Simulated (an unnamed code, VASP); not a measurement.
## Two plane-wave programs on V2Br

```xyz
3
Lattice="4.3742 0.0000 0.0000 -2.1871 3.7882 0.0000 0.0000 0.0000 2.9247" Properties=species:S:1:pos:R:3 pbc="T T T"
V     0.0000    2.5255    1.4623
V     2.1871    1.2627    1.4623
Br    0.0000    0.0000    0.0000
```

Alike in both runs: task relaxation of cell and atoms; functional PBE; k mesh 12 × 12 × 16; occupations gaussian, width 0.1 eV; no spin polarisation.

|  | VASP | unnamed code |
| --- | --- | --- |
| version | VASP 6.6.1 | unnamed code |
| potentials or method | VASP PAW PBE potentials, release 64 (V_sv, Br) | scalar-relativistic, plane waves, PAW |
| plane-wave cutoff (eV) | 600 | 420 |
| valence electrons in the cell | 33 | 33 |

VASP gave:

| Quantity | Value |
| --- | --- |
| gap on the k mesh at the Fermi level, each at its own relaxed structure (eV) | none |
| relaxed volume (Å³/atom) | 16.20 |
| relaxed length of the cell vector where the two differ most in proportion (Å) | 2.923 |

Q: Which values does the unnamed code return?

A: gap on the k mesh at the Fermi level, each at its own relaxed structure (eV): none; relaxed volume (Å³/atom): 16.19; relaxed length of the cell vector where the two differ most in proportion (Å): 2.922.

A gap of «none» marks a metal or a gap that the smearing closes.

Run times:

- unnamed code: 50 s of wall time on 1 thread of an Arm Neoverse V2, started by `dft run input.yaml --threads 1 --pin off --max-ram 2560MiB --backend cpu --events-out ev --progress --plain --runs-dir out`.

Each run was timed once on a host shared with other jobs, which can slow it. The unnamed code's time covers its whole relaxation, of 5 steps. The unnamed code was a development build.
